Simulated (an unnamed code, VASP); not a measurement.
One calculation of Ti, two programs

```xyz
1
Lattice="0.0000 2.0563 2.0563 2.0563 0.0000 2.0563 2.0563 2.0563 0.0000" Properties=species:S:1:pos:R:3 pbc="T T T"
Ti    0.0000    0.0000    0.0000
```

Alike in both runs: functional PBE; k mesh 14 × 14 × 14; occupations gaussian, width 0.1 eV; no spin polarisation.

The unnamed code relaxed the structure, and its values are those at the end. VASP's run is a single point on that final structure, the one shown.

```csv
,VASP,unnamed code
version,VASP 6.6.1,unnamed code
potentials or method,"VASP PAW PBE potentials, release 64 (Ti_sv)","scalar-relativistic, plane waves, PAW"
plane-wave cutoff (eV),520,420
valence electrons in the cell,12,12
```

|  | VASP | unnamed code | unnamed code less VASP |
| --- | --- | --- | --- |
| gap on the k mesh at the Fermi level (eV) | none | none | - |
| pressure (GPa) | -0.2 | 0.0 | +0.25 |

A gap of «none» marks a metal or a gap that the smearing closes. With one functional, cell and mesh, what is left measures potentials, basis and numerics.

Cost of the runs:

- unnamed code: 2.8 s of wall time on 2 threads of an Arm Neoverse V2, started by `dft run input.yaml --threads 2 --pin off --max-ram 5120MiB --backend cpu --events-out ev --progress --plain --runs-dir out`.

Each time is that of a single run on a host shared with other jobs, which can slow it. The unnamed code's time covers its whole relaxation, of 5 steps. The unnamed code was a development build. These times show the scale of the cost.
